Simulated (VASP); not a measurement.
# Hf2Ti3N5 in VASP: single point with PBE

Aim: the single point of Hf2Ti3N5 with PBE.

Everything below comes from runs of VASP 6.6.1. Logs are shortened: lines on timing, memory, paths and dates and some standing lists are left out, and cuts for length are marked.

### 1 The cell of the first run

The typed cell holds 10 atoms: a = 3.111 Å, b = 3.111 Å, c = 11.166 Å, α = 98.01°, β = 97.97°, γ = 89.99°.

### 2 Single point, PBE

INCAR reads:

```
ALGO = Fast
EDIFF = 1E-7
ENCUT = 520
GGA = PE
ISIF = 2
ISMEAR = 0
LASPH = True
LCHARG = False
LREAL = False
LWAVE = False
NBANDS = 52
NELM = 100
PREC = Accurate
SIGMA = 0.2
```

KPOINTS reads:

```
k-points
0
Gamma
  8 8 8
```

POSCAR reads:

```
Hf2Ti3N5
1.0
    0.0003404019     -3.1109653930      0.0009829250
    3.1106996880     -0.0003404508      0.0000499288
   -1.5553524573      1.5521014309     10.9474624550
Hf Ti N
2 3 5
Direct
    0.1947398731      0.1947534409      0.3894933387
    0.8052019342      0.8052402837      0.6105015649
    0.0000378912     -0.0000266007      0.0000036900
    0.5935377996      0.5934814966      0.1869582988
    0.4064826545      0.4065599682      0.8130447674
    0.0957375067      0.0957162119      0.1914171603
    0.6976931441      0.6977144986      0.3954164427
    0.3022587968      0.3022831226      0.6045793069
    0.9042892412      0.9042867595      0.8085805079
    0.5000211587      0.4999908187      0.0000049224
```

Potentials or basis: VASP PAW PBE potentials, release 64 (Hf_pv, Ti_sv, N).

The run is started by

```
$ cat potpaw_PBE.64/Hf_pv/POTCAR potpaw_PBE.64/Ti_sv/POTCAR potpaw_PBE.64/N/POTCAR > POTCAR
$ mpirun -np 1 vasp_std > vasp.out
```

OUTCAR:

```text
EDIFF = 1E-7
   ENCUT = 520
   GGA = PE
   ISIF = 2
   ISMEAR = 0
   LASPH = True
   LREAL = False
   NELM = 100
   PREC = Accurate

 ion  position               nearest neighbor table
   1  0.195  0.195  0.389-   6 2.17   7 2.20   7 2.20   7 2.20   7 2.20   8 2.35   4 3.12   4 3.12
                             4 3.12   4 3.12   2 3.27   2 3.27   2 3.27   2 3.27
   2  0.805  0.805  0.611-   9 2.17   8 2.20   8 2.20   8 2.20   8 2.20   7 2.35   5 3.12   5 3.12
                             5 3.12   5 3.12   1 3.27   1 3.27   1 3.27   1 3.27
   3  0.000  1.000  0.000-   6 2.10   9 2.10  10 2.20  10 2.20  10 2.20  10 2.20
   4  0.594  0.593  0.187-  10 2.05   6 2.20   6 2.20   6 2.20   6 2.20   7 2.28   1 3.12   1 3.12
                             1 3.12   1 3.12
   5  0.406  0.407  0.813-  10 2.05   9 2.20   9 2.20   9 2.20   9 2.20   8 2.28   2 3.12   2 3.12
                             2 3.12   2 3.12
   6  0.096  0.096  0.191-   3 2.10   1 2.17   4 2.20   4 2.20   4 2.20   4 2.20
   7  0.698  0.698  0.395-   1 2.20   1 2.20   1 2.20   1 2.20   4 2.28   2 2.35
   8  0.302  0.302  0.605-   2 2.20   2 2.20   2 2.20   2 2.20   5 2.28   1 2.35
   9  0.904  0.904  0.809-   3 2.10   2 2.17   5 2.20   5 2.20   5 2.20   5 2.20
  10  0.500  0.500  0.000-   4 2.05   5 2.05   3 2.20   3 2.20   3 2.20   3 2.20

  LATTYP: Found a base centered monoclinic cell.
 ALAT       =    22.1138844407
 B/A-ratio  =     0.1406672679
 C/A-ratio  =     0.9901453079
 COS(beta)  =    -0.9900552234

  Lattice vectors:

 A1 = (  -1.5553472307,  -1.5517609801, -10.9475123838)
 A2 = (   1.5553524573,  -1.5521014309, -10.9474624550)
 A3 = (   0.0003351753,  -0.0071029820,  21.8959577638)

Analysis of symmetry for initial positions (statically):
=====================================================================
 Subroutine PRICEL returns:
 Original cell was already a primitive cell.

 Routine SETGRP: Setting up the symmetry group for a
 base centered monoclinic supercell.

 Subroutine GETGRP returns: Found  1 space group operations
 (whereof  1 operations were pure point group operations)
 out of a pool of  4 trial point group operations.

The static configuration has the point symmetry C_1 .

Analysis of symmetry for dynamics (positions and initial velocities):
=====================================================================
 Subroutine PRICEL returns:
 Original cell was already a primitive cell.

 Routine SETGRP: Setting up the symmetry group for a
 base centered monoclinic supercell.

 Subroutine GETGRP returns: Found  1 space group operations
 (whereof  1 operations were pure point group operations)
[... 130 lines left out ...]
   NUPDOWN=      -1.0000    fix difference up-down
   EMIN   =  10.00;   EMAX   =-10.00  energy-range for DOS
   EFERMI =   0.00;   METHOD = LEGACY
   ISMEAR =     0;   SIGMA  =   0.20  broadening in eV -4-tet -1-fermi 0-gaus
   EFERMI_NEDOS =   21; number of points for ismear=-14 and -15
   IALGO  =     68    algorithm
   IMIX   =      4    mixing-type and parameters
     AMIX     =   0.40;   BMIX     =  1.00
     AMIX_MAG =   1.60;   BMIX_MAG =  1.00
  volume/ion in A,a.u.               =      10.59        71.50
  Fermi-wavevector in a.u.,A,eV,Ry     =   1.496951  2.828826 30.488763  2.240861
  Thomas-Fermi vector in A             =   2.608901
   LORBIT       =      0    0 simple, 1 ext, 2 COOP (PROOUT), +10 PAW based schemes
   GGA     = PE    functional components
   LHFCALC =     F    Hartree Fock is set to
   AEXX    =    0.0000 exact exchange contribution
   IVDW    =     0    specifies the selected vdW correction
   LEPSILON=     F    determine dielectric tensor
   LRPA    =     F    only Hartree local field effects (RPA)
 non-spin polarized calculation
 RMM-DIIS sequential band-by-band and
 Gauss-broadening in eV      SIGMA  =   0.20
  energy-cutoff  :      520.00
  volume of cell :      105.95
 maximum number of plane-waves:      2888
   NGX = 11   NGY = 11   NGZ = 41

 number of electron      80.9999995 magnetization

 Free energy of the ion-electron system (eV)
  ---------------------------------------------------
  ext. energy  EPLUGINS =         0.00000000
  ---------------------------------------------------
  free energy    TOTEN  =      -102.20366944 eV

  energy without entropy =     -102.11013554  energy(sigma->0) =     -102.15690249

 E-fermi :   9.7521     XC(G=0): -12.7412

 val. band max:        9.7403820494   @ k =   0.2500   0.2500   0.5000
 cond. band min:       9.7545650333   @ k =   0.1250   0.2500   0.2500
 fundamental gap:      0.0141829839
 Fermi energy:         9.7520506709

 k-point     1 :       0.0000    0.0000    0.0000
  band No.  band energies     occupation
      1     -48.1174      2.00000
      2     -48.0870      2.00000
      3     -48.0252      2.00000
      4     -24.5227      2.00000
      5     -24.3978      2.00000
      6     -24.3428      2.00000
[... 1309 lines left out ...]
     51      12.6676      0.00000
     52      13.4280      0.00000

 [... further k-points ...]

------------------------ aborting loop because EDIFF is reached ----------------------------------------

  FORCE on cell =-STRESS in cart. coord.  units (eV):
  Direction    XX          YY          ZZ          XY          YZ          ZX
  --------------------------------------------------------------------------------------
  -------------------------------------------------------------------------------------
  Total       -0.5426014     -0.5592994     -0.3773202      0.0308279      0.0575885     -0.0026467
  in kB       -8.2054868     -8.4580017     -5.7060219      0.4661947      0.8708813     -0.0400245
  external PRESSURE =      -7.4565034 kB  Pullay stress =       0.0000000 kB

 VOLUME and BASIS-vectors are now :
 -----------------------------------------------------------------------------
  energy-cutoff  :      520.00
  volume of cell :      105.95
      direct lattice vectors                 reciprocal lattice vectors
     0.000340402 -3.110965393  0.000982925    -0.000035910 -0.321429234  0.045566260
     3.110699688 -0.000340451  0.000049929     0.321470356  0.000049604  0.045665625
    -1.555352457  1.552101431 10.947462455    -0.000001463  0.000028860  0.091341070

 POSITION                                       TOTAL-FORCE (eV/Angst)
 -----------------------------------------------------------------------------------
      0.00009     -0.00136      4.26416        -0.000161     -0.000564      0.000263
      1.55559     -1.55767      6.68427         0.000476     -0.000537      0.000159
      3.11061     -0.00045      0.00009         0.000691      0.000582     -0.000477
      1.55556     -1.55650      2.04733         0.000059      0.000603      0.020501
      0.00025     -0.00276      8.90120        -0.001317     -0.000414     -0.020443
      0.00006     -0.00077      2.09563        -0.000293     -0.000138      0.087529
      1.55561     -1.55701      4.32953        -0.000074     -0.000120      0.049672
      0.00008     -0.00205      6.61892         0.000095      0.000254     -0.049402
      1.55564     -1.55852      8.85284         0.000400      0.000519     -0.087039
      1.55548     -1.55571      0.00057         0.000125     -0.000186     -0.000763
 -----------------------------------------------------------------------------------
    total drift:                                0.000023      0.000038     -0.000024

  FREE ENERGIE OF THE ION-ELECTRON SYSTEM (eV)
  ---------------------------------------------------
  free  energy   TOTEN  =      -102.2036694420 eV

  energy  without entropy=     -102.1101355364  energy(sigma->0) =     -102.15690249
```

OSZICAR:

```text
N       E                     dE             d eps       ncg     rms          rms(c)
DAV:   1     0.100962813378E+04    0.10096E+04   -0.39531E+04 27040   0.179E+03
DAV:   2     0.482705114167E+02   -0.96136E+03   -0.91570E+03 27264   0.548E+02
DAV:   3    -0.112085038508E+03   -0.16036E+03   -0.15437E+03 38000   0.190E+02
DAV:   4    -0.123606290838E+03   -0.11521E+02   -0.11388E+02 38624   0.505E+01
[... 41 lines left out ...]
RMM:  46    -0.102203669578E+03   -0.12309E-06   -0.12642E-06 28852   0.341E-03    0.106E-02
RMM:  47    -0.102203669650E+03   -0.71571E-07   -0.13806E-06 25891   0.292E-03    0.105E-02
RMM:  48    -0.102203669530E+03    0.11975E-06   -0.94249E-07 25479   0.318E-03    0.896E-03
RMM:  49    -0.102203669475E+03    0.55225E-07   -0.14359E-06 28820   0.362E-03    0.732E-03
RMM:  50    -0.102203669442E+03    0.32923E-07   -0.95309E-07 27601   0.340E-03
   1 F= -.10220367E+03 E0= -.10215690E+03  d E =-.935339E-01
```

It took 2.3 h on 1 thread of Oxide Virtual Turin-like, shared host; peak memory 1.1 GiB.

Results:

```yaml
Free_energy: -102.2037 eV
Pressure: -0.7 GPa
Largest_force: 0.088 eV/Å
Band_gap_on_the_k_mesh: zero (an odd number of electrons rules out a gap without spin polarisation)
```

Forces on the atoms (eV/Å):
```
Hf   0.000 -0.001  0.000
Hf   0.000 -0.001  0.000
Ti   0.001  0.001  0.000
Ti   0.000  0.001  0.021
Ti  -0.001  0.000 -0.020
N    0.000  0.000  0.088
N    0.000  0.000  0.050
N    0.000  0.000 -0.049
N    0.000  0.001 -0.087
N    0.000  0.000 -0.001
```

Stress tensor (GPa, compression positive):
```
-0.82  0.05  0.00
 0.05 -0.85  0.09
 0.00  0.09 -0.57
```

Caveat: spin-orbit coupling is left out, which moves the levels of the heavy elements; an odd number of electrons without spin polarisation forces a metal; a magnetic or distorted state may lie lower.
